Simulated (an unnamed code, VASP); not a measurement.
Au: VASP beside the unnamed code

```xyz
1
Lattice="0.0000 2.1769 1.8503 2.1769 0.0000 1.8503 2.1769 2.1769 0.0000" Properties=species:S:1:pos:R:3 pbc="T T T"
Au    0.0000    0.0000    0.0000
```

Alike in both runs: task single point; functional r2SCAN; k mesh 28 × 28 × 28; occupations gaussian, width 0.15 eV; no spin polarisation.

|  | VASP | unnamed code |
| --- | --- | --- |
| version | VASP 6.6.1 | unnamed code |
| potentials or method | VASP PAW PBE potentials, release 64 (Au) | scalar-relativistic, plane waves, PAW |
| plane-wave cutoff (eV) | 520 | 500 |
| valence electrons in the cell | 11 | 19 |

|  | VASP | unnamed code | unnamed code less VASP |
| --- | --- | --- | --- |
| gap on the k mesh at the Fermi level (eV) | none | none | - |
| pressure (GPa) | 0.7 | 0.4 | -0.28 |
| traceless stress, the component that is largest in VASP (GPa) | 0.75 | 0.71 | -0.042 |

VASP's potentials were made for PBE, not for r2SCAN. A gap of «none» marks a metal or a gap that the smearing closes. VASP's potentials hold 11 valence electrons a cell and the unnamed code's 19, so a difference there can come from the potentials and not from the codes.

Neither program's run includes spin-orbit coupling.

Time and hardware:

- unnamed code: 33 s of wall time on 1 thread of an Arm Neoverse V2, started by `dft run input.yaml --threads 1 --pin off --max-ram 2560MiB --backend cpu --events-out ev --progress --plain --runs-dir out`.

Each time is that of a single run on a shared host, so it is rough. A run may also have computed things that aren't shown. The unnamed code was a development build. These times show the scale of the cost.
